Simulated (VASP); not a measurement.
A run of VASP 6.6.1:

Contents of INCAR:

```
PREC = Accurate
ENCUT = 520
EDIFF = 1E-6
ISMEAR = 0
SIGMA = 0.03
LREAL = False
LASPH = True
NELM = 120
ALGO = Normal
ISIF = 2
LWAVE = False
LCHARG = False
LDIPOL = True
IDIPOL = 3
DIPOL = 0.5 0.5 0.500
GGA = PE
NBANDS = 34
GGA_COMPAT = False
NELMDL = -8
```

File KPOINTS:

```
regular mesh
0
Gamma
  12 12 1
```

File POSCAR:

```
C4F
1.0
    2.5255210061      0.0000000290      0.0000000000
   -1.2627605281      2.1871653346      0.0000000000
    0.0000000000      0.0000000000     31.4327415223
C F
8 2
Direct
    1.0000000000      0.0000000000      0.3935501351
    0.6666666667      0.3333333333      0.4096336003
    0.6666666667      0.3333333333      0.4589933136
    0.3333333333      0.6666666667      0.4754036615
    0.3333333333      0.6666666667      0.5245963459
    0.0000000000      0.0000000000      0.5410066913
    0.0000000000      0.0000000000      0.5903663998
    0.6666666667      0.3333333333      0.6064498665
    0.6666666667      0.3333333333      0.6500464335
    1.0000000000      0.0000000000      0.3499535665
```

Potentials or basis: VASP PAW PBE potentials, release 64 (C, F).

The run is started by

```sh
$ cat potpaw_PBE.64/C/POTCAR potpaw_PBE.64/F/POTCAR > POTCAR
$ mpirun -np 1 vasp_std > vasp.out
```

Hardware: 1 thread of Intel(R) Xeon(R) Processor (Emerald Rapids) (shared host).

**Question.** Estimate the wall time of this run.

**Answer.** Run time: 3.6 min on 1 thread of Intel(R) Xeon(R) Processor (Emerald Rapids), on a shared host, peak memory 0.32 GiB. Counts: scf iterations 23, k points 19.
